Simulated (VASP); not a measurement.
## SnO2: single point with PBE+D3(BJ)

System: SnO2, a slab with vacuum.

```
CELL_PARAMETERS angstrom
2.64196 0.00000 0.00000
-1.32098 2.28801 0.00000
0.00000 0.00000 32.00000
ATOMIC_POSITIONS crystal
Sn 0.00000 0.00000 0.50000
O 0.33333 0.66667 0.53876
O 0.33333 0.66667 0.46124
```

```json
{"Program": "VASP 6.6.1", "Task": "single point", "Functional": "PBE", "Dispersion": "D3(BJ)", "Potentials or basis": "VASP PAW PBE potentials, release 64 (Sn_d, O)", "Cutoff": "520 eV", "k mesh": "9 × 9 × 1", "Occupations": "gaussian, width 0.1 eV", "Spin": "no spin polarisation"}
```

```
Largest force              : 2.996 eV/Å
Band gap on the k mesh     : 2.33 eV
Dispersion energy per atom : -0.174 eV
```

Forces in eV/Å, atoms in the order of the input:
```
Sn   0.000  0.000  0.000
O    0.000  0.000  2.996
O    0.000  0.000 -2.996
```

Levels at points of the mesh, in eV from the valence-band top:
| k point | band 11 | band 12 | band 13 | band 14 | band 15 | band 16 |
| --- | --- | --- | --- | --- | --- | --- |
| (0.00, 0.00, 0.00) | -0.17 | 0.00 | 0.00 | 2.33 | 8.76 | 8.94 |

It took 84 s on 1 thread of Intel(R) Xeon(R) Processor (Emerald Rapids) (shared host), peak memory 0.3 GiB.

Caveat: spin-orbit coupling is left out, which moves the levels of the heavy elements.
